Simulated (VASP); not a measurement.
# AgBr in VASP: further runs, part 2 of 2

VASP 6.6.1.

### 3 Single point, PBEsol, collinear spin, ferromagnetic start

This run uses another cell than the first one, of 138.95 Å³/atom, 1.123 times its volume.

The input, INCAR:

```
SYSTEM = AgBr
PREC = Accurate ; ENCUT = 400
EDIFF = 1E-6 ; ISMEAR = 0
SIGMA = 0.05 ; LREAL = .False.
LASPH = .True. ; NELM = 200
ALGO = Normal ; ISIF = 2
LWAVE = .False. ; LCHARG = .False.
ISPIN = 2 ; MAGMOM = 0.5 0.5 0.5 0.5
LORBIT = 11 ; LMAXMIX = 4
GGA = PS ; NBANDS = 30
GGA_COMPAT = .False.
```

The input, KPOINTS:

```
regular mesh
0
Gamma
  1 1 13
  0 0 0
```

The input, POSCAR:

```
AgBr
1.0
   11.7000000000      0.0000000000      0.0000000000
    0.0000000000      9.3000000000      0.0000000000
    0.0000000000      0.0000000000      5.1078325593
Ag Br
2 2
Direct
    0.3854011926      0.5000000000      0.0000000000
    0.6145988074      0.5000000000      0.5000000000
    0.3854011926      0.5000000000      0.5000000000
    0.6145988074      0.5000000000      0.0000000000
```

Potentials or basis: VASP PAW PBE potentials, release 64 (Ag, Br).

Command:

```bash
cat potpaw_PBE.64/Ag/POTCAR potpaw_PBE.64/Br/POTCAR > POTCAR
mpirun -np 1 vasp_std > vasp.out
```

OUTCAR:

```text
SYSTEM = AgBr
   PREC = Accurate
   ENCUT = 400
   EDIFF = 1E-6
   ISMEAR = 0
   LREAL = .False.
   LASPH = .True.
   NELM = 200
   ISIF = 2
   ISPIN = 2
   LORBIT = 11
   GGA = PS

 ion  position               nearest neighbor table
   1  0.385  0.500  0.000-   3 2.55   3 2.55   4 2.68
   2  0.615  0.500  0.500-   4 2.55   4 2.55   3 2.68
   3  0.385  0.500  0.500-   1 2.55   1 2.55   2 2.68
   4  0.615  0.500  0.000-   2 2.55   2 2.55   1 2.68

  LATTYP: Found a simple orthorhombic cell.
 ALAT       =     5.1078325593
 B/A-ratio  =     1.8207331372
 C/A-ratio  =     2.2905997533

  Lattice vectors:

 A1 = (   0.0000000000,   0.0000000000,  -5.1078325593)
 A2 = (   0.0000000000,   9.3000000000,   0.0000000000)
 A3 = (  11.7000000000,   0.0000000000,   0.0000000000)

Analysis of symmetry for initial positions (statically):
=====================================================================
 Subroutine PRICEL returns:
 Original cell was already a primitive cell.

 Routine SETGRP: Setting up the symmetry group for a
 simple orthorhombic supercell.

 Subroutine GETGRP returns: Found  8 space group operations
 (whereof  4 operations were pure point group operations)
 out of a pool of  8 trial point group operations.

The static configuration has the point symmetry C_2v.
 The point group associated with its full space group is D_2h.

Analysis of symmetry for dynamics (positions and initial velocities):
=====================================================================
 Subroutine PRICEL returns:
 Original cell was already a primitive cell.

 Routine SETGRP: Setting up the symmetry group for a
 simple orthorhombic supercell.

 Subroutine GETGRP returns: Found  8 space group operations
 (whereof  4 operations were pure point group operations)
 out of a pool of  8 trial point group operations.

The dynamic configuration has the point symmetry C_2v.
 The point group associated with its full space group is D_2h.

Analysis of structural, dynamic, and magnetic symmetry:
=====================================================================
 Subroutine PRICEL returns:
 Original cell was already a primitive cell.

 Routine SETGRP: Setting up the symmetry group for a
 simple orthorhombic supercell.

 Subroutine GETGRP returns: Found  8 space group operations
 (whereof  4 operations were pure point group operations)
 out of a pool of  8 trial point group operations.

The overall configuration has the point symmetry C_2v.
 The point group associated with its full space group is D_2h.

 Subroutine INISYM returns: Found  8 space group operations
 (whereof  4 operations are pure point group operations),
 and found     1 'primitive' translations

----------------------------------------------------------------------------------------

                                     Primitive cell

  volume of cell :     555.7833

  direct lattice vectors                    reciprocal lattice vectors
    11.700000000  0.000000000  0.000000000     0.085470085  0.000000000  0.000000000
     0.000000000  9.300000000  0.000000000     0.000000000  0.107526882  0.000000000
     0.000000000  0.000000000  5.107832559     0.000000000  0.000000000  0.195777757

  length of vectors
    11.700000000  9.300000000  5.107832559     0.085470085  0.107526882  0.195777757

[... 66 lines left out ...]
   EDIFF  = 0.1E-05   stopping-criterion for ELM
   LREAL  =      F    real-space projection
   EDIFFG = 0.1E-04   stopping-criterion for IOM
   NSW    =      0    number of steps for IOM
   IBRION =     -1    ionic relax: 0-MD 1-quasi-New 2-CG
   NFREE  =      0    steps in history (QN), initial steepest desc. (CG)
   ISIF   =      2    stress and relaxation
   ISYM   =      2    0-nonsym 1-usesym 2-fastsym
   POTIM  = 0.5000    time-step for ionic-motion
   TEBEG  =    0.0;   TEEND  =   0.0 temperature during run
   PSTRESS=    0.0 pullay stress
   NELECT =      36.0000    total number of electrons
   NUPDOWN=      -1.0000    fix difference up-down
   EMIN   =  10.00;   EMAX   =-10.00  energy-range for DOS
   EFERMI =   0.00;   METHOD = LEGACY
   ISMEAR =     0;   SIGMA  =   0.05  broadening in eV -4-tet -1-fermi 0-gaus
   EFERMI_NEDOS =   21; number of points for ismear=-14 and -15
   IALGO  =     38    algorithm
   IMIX   =      4    mixing-type and parameters
     AMIX     =   0.40;   BMIX     =  1.00
     AMIX_MAG =   1.60;   BMIX_MAG =  1.00
  volume/ion in A,a.u.               =     138.95       937.65
  Fermi-wavevector in a.u.,A,eV,Ry     =   0.657467  1.242432  5.881290  0.432263
  Thomas-Fermi vector in A             =   1.728983
   LORBIT       =     11    0 simple, 1 ext, 2 COOP (PROOUT), +10 PAW based schemes
   GGA     = PS    functional components
   LHFCALC =     F    Hartree Fock is set to
   AEXX    =    0.0000 exact exchange contribution
   IVDW    =     0    specifies the selected vdW correction
   LEPSILON=     F    determine dielectric tensor
   LRPA    =     F    only Hartree local field effects (RPA)
 spin polarized calculation
 Gauss-broadening in eV      SIGMA  =   0.05
  energy-cutoff  :      400.00
  volume of cell :      555.78
 maximum number of plane-waves:     10137
 NGX is ok and might be reduce to    80
   NGX = 39   NGY = 31   NGZ = 17

 number of electron      35.9999990 magnetization      -0.0000013

 number of electron      35.9999990 magnetization       0.0000036

 Free energy of the ion-electron system (eV)
  ---------------------------------------------------
  ext. energy  EPLUGINS =         0.00000000
  ---------------------------------------------------
  free energy    TOTEN  =       -10.21079629 eV

  energy without entropy =      -10.21079629  energy(sigma->0) =      -10.21079629

 E-fermi :  -3.9909     XC(G=0):  -2.6424

 val. band max:       -4.2118684318   @ k =   0.0000   0.0000   0.3846
 cond. band min:      -2.2089573629   @ k =   0.0000   0.0000   0.0000
 fundamental gap:      2.0029110689
 Fermi energy:        -3.9909051573

 spin component 1

 k-point     1 :       0.0000    0.0000    0.0000
  band No.  band energies     occupation
      1     -18.6144      1.00000
      2     -18.3348      1.00000
      3      -7.8915      1.00000
      4      -7.8871      1.00000
      5      -7.3280      1.00000
      6      -7.0841      1.00000
[... 220 lines left out ...]
     29       3.6841      0.00000
     30       3.7269      0.00000
 Fermi energy:        -3.9909051573

 spin component 2

 k-point     1 :       0.0000    0.0000    0.0000
  band No.  band energies     occupation
      1     -18.6144      1.00000
      2     -18.3348      1.00000
      3      -7.8915      1.00000
      4      -7.8871      1.00000
      5      -7.3280      1.00000
      6      -7.0841      1.00000
[... 220 lines left out ...]
     29       3.6832      0.00000
     30       3.7264      0.00000

------------------------ aborting loop because EDIFF is reached ----------------------------------------

  FORCE on cell =-STRESS in cart. coord.  units (eV):
  Direction    XX          YY          ZZ          XY          YZ          ZX
  --------------------------------------------------------------------------------------
  -------------------------------------------------------------------------------------
  Total        1.2139757     -0.1158769     -0.2490663      0.0000000      0.0000000      0.0000000
  in kB        3.4995736     -0.3340427     -0.7179928      0.0000000      0.0000000      0.0000000
  external PRESSURE =       0.8158460 kB  Pullay stress =       0.0000000 kB

 VOLUME and BASIS-vectors are now :
 -----------------------------------------------------------------------------
  energy-cutoff  :      400.00
  volume of cell :      555.78
      direct lattice vectors                 reciprocal lattice vectors
    11.700000000  0.000000000  0.000000000     0.085470085  0.000000000  0.000000000
     0.000000000  9.300000000  0.000000000     0.000000000  0.107526882  0.000000000
     0.000000000  0.000000000  5.107832559     0.000000000  0.000000000  0.195777757

 POSITION                                       TOTAL-FORCE (eV/Angst)
 -----------------------------------------------------------------------------------
      4.50919      4.65000      0.00000        -0.039353      0.000000      0.000000
      7.19081      4.65000      2.55392         0.039353      0.000000      0.000000
      4.50919      4.65000      2.55392        -0.465657      0.000000      0.000000
      7.19081      4.65000      0.00000         0.465657      0.000000      0.000000
 -----------------------------------------------------------------------------------
    total drift:                                0.000000     -0.000000     -0.000000

  FREE ENERGIE OF THE ION-ELECTRON SYSTEM (eV)
  ---------------------------------------------------
  free  energy   TOTEN  =       -10.2107962924 eV

  energy  without entropy=      -10.2107962924  energy(sigma->0) =      -10.21079629

 total charge

# of ion       s       p       d       tot
------------------------------------------
    1        0.284   0.173   9.331   9.788
    2        0.284   0.173   9.331   9.788
    3        1.596   3.216   0.030   4.842
    4        1.596   3.216   0.030   4.842
--------------------------------------------------
tot          3.760   6.778  18.723  29.261

 magnetization (x)

# of ion       s       p       d       tot
------------------------------------------
    1        0.000  -0.000   0.000   0.000
    2        0.000  -0.000   0.000   0.000
    3        0.000   0.000  -0.000   0.000
    4        0.000   0.000  -0.000   0.000
--------------------------------------------------
tot          0.000   0.000   0.000   0.000
```

Run time: 3.4 min. Hardware: 1 thread of Intel Xeon Platinum 8488C (Sapphire Rapids), shared host; peak memory 0.62 GiB.

Results:

```yaml
Free_energy: -10.2108 eV
Largest_force: 0.466 eV/Å
Band_gap_on_the_k_mesh: 2.00 eV, indirect (least direct gap 3.09 eV)
Net_moment: 0.00 μB per cell
Valence_electrons_inside_the_program's_atomic_spheres: Ag 9.79; Br 4.84
```

Forces on the atoms (eV/Å):
```
Ag  -0.039  0.000  0.000
Ag   0.039  0.000  0.000
Br  -0.466  0.000  0.000
Br   0.466  0.000  0.000
```

Caveat: the PAW data sets were made with another functional, which shifts forces and pressure a little.
